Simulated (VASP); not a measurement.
# SrBe2Cl6 (Fm-3m) in VASP: single point with PBE

Aim: the single point of SrBe2Cl6 with PBE.

All numbers are computed with VASP 6.6.1; they aren't measurements. Logs are shortened: lines on timing, memory, paths and dates and some standing lists are left out, and cuts for length are marked.

### 1 The cell of the first run

The structure is cubic, space group Fm-3m (No. 225). The conventional cell has a = 9.864 Å, b = 9.864 Å, c = 9.864 Å, α = 90.00°, β = 90.00°, γ = 90.00°. Sr (site symmetry m-3m) has 6 Cl at 2.70 Å within 3.6 Å. Be (site symmetry -43m) has 12 Cl at 3.50 Å and 4 Sr at 4.27 Å within 4.6 Å. Within 3.6 Å of Cl (site symmetry 4mm) lie 1 Sr at 2.70 Å and 4 Cl at 3.16 Å and 4 Be at 3.50 Å.

The cell was built from a structure type or drawn by symmetry, and may not be a known phase.

### 2 Single point, PBE

File INCAR:

```
SYSTEM = SrBe2Cl6
ALGO     = Fast           ! electronic algorithm
EDIFF    = 1E-6           ! SCF threshold, eV
ENCUT    = 520            ! plane-wave cutoff, eV
GGA      = PE             ! functional
ISIF     = 2              ! what is computed and relaxed
ISMEAR   = 0              ! smearing method
LASPH    = .TRUE.         ! aspherical terms in the spheres
LCHARG   = .FALSE.        ! write CHGCAR
LREAL    = .FALSE.        ! projectors in reciprocal space
LWAVE    = .FALSE.        ! write WAVECAR
NBANDS   = 38             ! bands
NELM     = 100            ! most SCF steps
PREC     = Accurate       ! precision mode
SIGMA    = 0.1            ! smearing width, eV
```

File KPOINTS:

```
k-points
0
G
  8 8 8
  0 0 0
```

File POSCAR:

```
SrBe2Cl6
1.0
    0.0000000000      4.9322234701      4.9322234701
    4.9322234701      0.0000000000      4.9322234701
    4.9322234701      4.9322234701      0.0000000000
Sr Be Cl
1 2 6
Direct
    0.0000000000      0.0000000000      0.0000000000
    0.7500000000      0.7500000000      0.7500000000
    0.2500000000      0.2500000000      0.2500000000
    0.7263194986      0.7263194986      0.2736805014
    0.7263194986      0.2736805014      0.7263194986
    0.2736805014      0.7263194986      0.2736805014
    0.2736805014      0.2736805014      0.7263194986
    0.2736805014      0.7263194986      0.7263194986
    0.7263194986      0.2736805014      0.2736805014
```

Potentials or basis: VASP PAW PBE potentials, release 64 (Sr_sv, Be, Cl).

Started as:

```bash
> cat potpaw_PBE.64/Sr_sv/POTCAR potpaw_PBE.64/Be/POTCAR potpaw_PBE.64/Cl/POTCAR > POTCAR
> mpirun -np 1 vasp_std > vasp.out
```

OUTCAR:

```text
SYSTEM = SrBe2Cl6
   EDIFF = 1E-6
   ENCUT = 520
   GGA = PE
   ISIF = 2
   ISMEAR = 0
   LASPH = .TRUE.
   LREAL = .FALSE.
   NELM = 100
   PREC = Accurate

 ion  position               nearest neighbor table
   1  0.000  0.000  0.000-   4 2.70   5 2.70   6 2.70   7 2.70   8 2.70   9 2.70
   2  0.750  0.750  0.750-
   3  0.250  0.250  0.250-
   4  0.726  0.726  0.274-   1 2.70
   5  0.726  0.274  0.726-   1 2.70
   6  0.274  0.726  0.274-   1 2.70
   7  0.274  0.274  0.726-   1 2.70
   8  0.274  0.726  0.726-   1 2.70
   9  0.726  0.274  0.274-   1 2.70

  LATTYP: Found a face centered cubic cell.
 ALAT       =     9.8644469402

  Lattice vectors:

 A1 = (   0.0000000000,   4.9322234701,   4.9322234701)
 A2 = (   4.9322234701,   0.0000000000,   4.9322234701)
 A3 = (   4.9322234701,   4.9322234701,   0.0000000000)

Analysis of symmetry for initial positions (statically):
=====================================================================
 Subroutine PRICEL returns:
 Original cell was already a primitive cell.

 Routine SETGRP: Setting up the symmetry group for a
 face centered cubic supercell.

 Subroutine GETGRP returns: Found 48 space group operations
 (whereof 48 operations were pure point group operations)
 out of a pool of 48 trial point group operations.

The static configuration has the point symmetry O_h .

Analysis of symmetry for dynamics (positions and initial velocities):
=====================================================================
 Subroutine PRICEL returns:
 Original cell was already a primitive cell.

 Routine SETGRP: Setting up the symmetry group for a
 face centered cubic supercell.

 Subroutine GETGRP returns: Found 48 space group operations
 (whereof 48 operations were pure point group operations)
 out of a pool of 48 trial point group operations.

The dynamic configuration has the point symmetry O_h .

 Subroutine INISYM returns: Found 48 space group operations
 (whereof 48 operations are pure point group operations),
 and found     1 'primitive' translations

----------------------------------------------------------------------------------------

                                     Primitive cell

  volume of cell :     239.9707

  direct lattice vectors                    reciprocal lattice vectors
     0.000000000  4.932223470  4.932223470    -0.101374158  0.101374158  0.101374158
     4.932223470  0.000000000  4.932223470     0.101374158 -0.101374158  0.101374158
     4.932223470  4.932223470  0.000000000     0.101374158  0.101374158 -0.101374158

  length of vectors
     6.975217324  6.975217324  6.975217324     0.175585192  0.175585192  0.175585192

  position of ions in fractional coordinates (direct lattice)
     0.000000000  0.000000000  0.000000000
     0.750000000  0.750000000  0.750000000
     0.250000000  0.250000000  0.250000000
     0.726319499  0.726319499  0.273680501
     0.726319499  0.273680501  0.726319499
     0.273680501  0.726319499  0.273680501
     0.273680501  0.273680501  0.726319499
     0.273680501  0.726319499  0.726319499
     0.726319499  0.273680501  0.273680501

  ion indices of the primitive-cell ions
   primitive index   ion index
                 1           1
                 2           2
                 3           3
                 4           4
                 5           5
                 6           6
                 7           7
                 8           8
                 9           9

----------------------------------------------------------------------------------------

 KPOINTS: k-points

Automatic generation of k-mesh.
 Grid dimensions read from file:
 generate k-points for:    8    8    8

 Generating k-lattice:

  Cartesian coordinates                     Fractional coordinates (reciprocal lattice)
    -0.012671770  0.012671770  0.012671770     0.125000000  0.000000000  0.000000000
     0.012671770 -0.012671770  0.012671770     0.000000000  0.125000000  0.000000000
     0.012671770  0.012671770 -0.012671770     0.000000000  0.000000000  0.125000000

  Length of vectors
     0.021948149  0.021948149  0.021948149

  Shift w.r.t. Gamma in fractional coordinates (k-lattice)
     0.000000000  0.000000000  0.000000000

 Subroutine IBZKPT returns following result:
 ===========================================

 Found     29 irreducible k-points:

 Following reciprocal coordinates:
            Coordinates               Weight
  0.000000  0.000000  0.000000      1.000000
  0.125000  0.000000  0.000000      8.000000
  0.250000  0.000000  0.000000      8.000000
  0.375000  0.000000  0.000000      8.000000
  0.500000  0.000000  0.000000      4.000000
  0.125000  0.125000  0.000000      6.000000
[... 16 lines left out ...]
  0.500000  0.250000  0.125000     48.000000
 -0.375000  0.250000  0.125000     24.000000
 [... further k-points ...]
   k-points           NKPTS =     29   k-points in BZ     NKDIM =     29   number of bands    NBANDS=     38
   number of dos      NEDOS =    301   number of ions     NIONS =      9
   total plane-waves  NPLWV = 157464
   dimension x,y,z NGX =    54 NGY =   54 NGZ =   54
   dimension x,y,z NGXF=   108 NGYF=  108 NGZF=  108
   ions per type =               1   2   6
   NGX,Y,Z   is equivalent  to a cutoff of  12.87, 12.87, 12.87 a.u.
   NGXF,Y,Z  is equivalent  to a cutoff of  25.74, 25.74, 25.74 a.u.
 SYSTEM =  SrBe2Cl6
   PREC   = accura    normal or accurate (medium, high low for compatibility)
   ISTART =      0    job   : 0-new  1-cont  2-samecut
   ICHARG =      2    charge: 1-file 2-atom 10-const
   ISPIN  =      1    spin polarized calculation?
   LNONCOLLINEAR =      F non collinear calculations
   LSORBIT =      F    spin-orbit coupling
   LASPH  =      T    aspherical Exc in radial PAW
   ENCUT  =  520.0 eV  38.22 Ry    6.18 a.u.  12.97 12.97 12.97*2*pi/ulx,y,z
   NELM   =    100;   NELMIN=  2; NELMDL= -5     # of ELM steps
   EDIFF  = 0.1E-05   stopping-criterion for ELM
   LREAL  =      F    real-space projection
   EDIFFG = 0.1E-04   stopping-criterion for IOM
   NSW    =      0    number of steps for IOM
   IBRION =     -1    ionic relax: 0-MD 1-quasi-New 2-CG
   NFREE  =      0    steps in history (QN), initial steepest desc. (CG)
   ISIF   =      2    stress and relaxation
   ISYM   =      2    0-nonsym 1-usesym 2-fastsym
   POTIM  = 0.5000    time-step for ionic-motion
   TEBEG  =    0.0;   TEEND  =   0.0 temperature during run
   PSTRESS=    0.0 pullay stress
   NELECT =      56.0000    total number of electrons
   NUPDOWN=      -1.0000    fix difference up-down
   EMIN   =  10.00;   EMAX   =-10.00  energy-range for DOS
   EFERMI =   0.00;   METHOD = LEGACY
   ISMEAR =     0;   SIGMA  =   0.10  broadening in eV -4-tet -1-fermi 0-gaus
   EFERMI_NEDOS =   21; number of points for ismear=-14 and -15
   IALGO  =     68    algorithm
   IMIX   =      4    mixing-type and parameters
     AMIX     =   0.40;   BMIX     =  1.00
     AMIX_MAG =   1.60;   BMIX_MAG =  1.00
  volume/ion in A,a.u.               =      26.66       179.93
  Fermi-wavevector in a.u.,A,eV,Ry     =   1.007902  1.904658 13.821689  1.015865
  Thomas-Fermi vector in A             =   2.140735
   LORBIT       =      0    0 simple, 1 ext, 2 COOP (PROOUT), +10 PAW based schemes
   GGA     = PE    functional components
   LHFCALC =     F    Hartree Fock is set to
   AEXX    =    0.0000 exact exchange contribution
   IVDW    =     0    specifies the selected vdW correction
   LEPSILON=     F    determine dielectric tensor
   LRPA    =     F    only Hartree local field effects (RPA)
 non-spin polarized calculation
 RMM-DIIS sequential band-by-band and
 Gauss-broadening in eV      SIGMA  =   0.10
  energy-cutoff  :      520.00
  volume of cell :      239.97
 maximum number of plane-waves:      6491
 NGX is ok and might be reduce to    54
   NGX = 25   NGY = 25   NGZ = 25

 number of electron      55.9999994 magnetization

 Free energy of the ion-electron system (eV)
  ---------------------------------------------------
  ext. energy  EPLUGINS =         0.00000000
  ---------------------------------------------------
  free energy    TOTEN  =       -19.88543516 eV

  energy without entropy =      -19.83470604  energy(sigma->0) =      -19.86007060

 E-fermi :   0.0935     XC(G=0):  -8.1293

 val. band max:        0.0933921992   @ k =   0.1250   0.1250   0.0000
 cond. band min:       0.1021005309   @ k =   0.3750   0.2500   0.1250
 fundamental gap:      0.0087083317
 Fermi energy:         0.0935431976

 k-point     1 :       0.0000    0.0000    0.0000
  band No.  band energies     occupation
      1     -31.8293      2.00000
      2     -14.5220      2.00000
      3     -14.5220      2.00000
      4     -14.5220      2.00000
      5     -13.6295      2.00000
      6     -12.7321      2.00000
[... 30 lines left out ...]
     37       6.7675      0.00000
     38       6.7675      0.00000

 k-point     2 :       0.1250    0.0000    0.0000
  band No.  band energies     occupation
      1     -31.8293      2.00000
      2     -14.5415      2.00000
      3     -14.5176      2.00000
      4     -14.5176      2.00000
      5     -13.5759      2.00000
      6     -12.7859      2.00000
[... 30 lines left out ...]
     37       6.8401      0.00000
     38       6.8431      0.00000

 k-point     3 :       0.2500    0.0000    0.0000
  band No.  band energies     occupation
      1     -31.8293      2.00000
      2     -14.5833      2.00000
      3     -14.5069      2.00000
      4     -14.5069      2.00000
      5     -13.4357      2.00000
      6     -12.8800      2.00000
[... 30 lines left out ...]
     37       7.0112      0.00000
     38       7.0129      0.00000

 k-point     4 :       0.3750    0.0000    0.0000
  band No.  band energies     occupation
      1     -31.8293      2.00000
      2     -14.6196      2.00000
      3     -14.4958      2.00000
      4     -14.4958      2.00000
      5     -13.2530      2.00000
      6     -12.9529      2.00000
[... 30 lines left out ...]
     37       7.1752      0.00000
     38       7.1868      0.00000
[... 703 lines left out ...]
      4     -14.5018      2.00000
      5     -13.3704      2.00000
      6     -13.0186      2.00000
[... 30 lines left out ...]
     37       6.9924      0.00000
     38       7.2423      0.00000

 k-point    23 :       0.5000    0.2500    0.1250
  band No.  band energies     occupation
      1     -31.8292      2.00000
      2     -14.5933      2.00000
      3     -14.5215      2.00000
      4     -14.4976      2.00000
      5     -13.2693      2.00000
      6     -13.0473      2.00000
[... 30 lines left out ...]
     37       7.1721      0.00000
     38       7.3459      0.00000

 k-point    24 :      -0.3750    0.2500    0.1250
  band No.  band energies     occupation
      1     -31.8292      2.00000
      2     -14.6014      2.00000
      3     -14.5129      2.00000
      4     -14.5010      2.00000
      5     -13.2160      2.00000
      6     -13.0743      2.00000
[... 30 lines left out ...]
     37       7.3124      0.00000
     38       7.3176      0.00000

 [... further k-points ...]

------------------------ aborting loop because EDIFF is reached ----------------------------------------

  FORCE on cell =-STRESS in cart. coord.  units (eV):
  Direction    XX          YY          ZZ          XY          YZ          ZX
  --------------------------------------------------------------------------------------
  -------------------------------------------------------------------------------------
  Total        0.0807900      0.0807900      0.0807900     -0.0000000      0.0000000      0.0000000
  in kB        0.5393989      0.5393989      0.5393989     -0.0000000      0.0000000      0.0000000
  external PRESSURE =       0.5393989 kB  Pullay stress =       0.0000000 kB

 VOLUME and BASIS-vectors are now :
 -----------------------------------------------------------------------------
  energy-cutoff  :      520.00
  volume of cell :      239.97
      direct lattice vectors                 reciprocal lattice vectors
     0.000000000  4.932223470  4.932223470    -0.101374158  0.101374158  0.101374158
     4.932223470  0.000000000  4.932223470     0.101374158 -0.101374158  0.101374158
     4.932223470  4.932223470  0.000000000     0.101374158  0.101374158 -0.101374158

 POSITION                                       TOTAL-FORCE (eV/Angst)
 -----------------------------------------------------------------------------------
      0.00000      0.00000      0.00000         0.000000     -0.000000      0.000000
      7.39834      7.39834      7.39834         0.000000     -0.000000     -0.000000
      2.46611      2.46611      2.46611        -0.000000     -0.000000      0.000000
      4.93222      4.93222      7.16474         0.000000     -0.000000     -0.030848
      4.93222      7.16474      4.93222         0.000000     -0.030848      0.000000
      4.93222      2.69971      4.93222         0.000000      0.030848      0.000000
      4.93222      4.93222      2.69971         0.000000     -0.000000      0.030848
      7.16474      4.93222      4.93222        -0.030848     -0.000000      0.000000
      2.69971      4.93222      4.93222         0.030848     -0.000000      0.000000
 -----------------------------------------------------------------------------------
    total drift:                                0.000000      0.000000      0.000000

  FREE ENERGIE OF THE ION-ELECTRON SYSTEM (eV)
  ---------------------------------------------------
  free  energy   TOTEN  =       -19.8854351568 eV

  energy  without entropy=      -19.8347060444  energy(sigma->0) =      -19.86007060
```

Wall time 9.7 min (1 thread of Intel Xeon Platinum 8259CL at 2.50GHz (Skylake/Cascade Lake), shared host); peak memory 0.54 GiB.

What came out:

* Free energy: -19.8854 eV
* Pressure: 0.1 GPa
* Largest force: 0.031 eV/Å
* Band gap on the k mesh: zero (bands 28 and 29 overlap by 0.06 eV)

Forces on the atoms (eV/Å):
```
Sr   0.000  0.000  0.000
Be   0.000  0.000  0.000
Be   0.000  0.000  0.000
Cl   0.000  0.000 -0.031
Cl   0.000 -0.031  0.000
Cl   0.000  0.031  0.000
Cl   0.000  0.000  0.031
Cl  -0.031  0.000  0.000
Cl   0.031  0.000  0.000
```

Levels at points of the mesh, in eV from the Fermi level:
```csv
k point,band 24,band 25,band 26,band 27,band 28,band 29,band 30,band 31,band 32,band 33
"(0.00, 0.00, 0.00)",-0.71,-0.12,-0.12,-0.12,-0.01,-0.01,-0.01,4.06,4.06,4.06
"(0.50, 0.00, 0.00)",-0.49,-0.49,-0.29,-0.01,-0.01,0.28,0.53,2.95,2.99,3.84
"(0.50, 0.50, 0.00)",-1.01,-0.76,-0.24,-0.24,-0.03,0.46,0.93,2.75,3.15,3.63
```
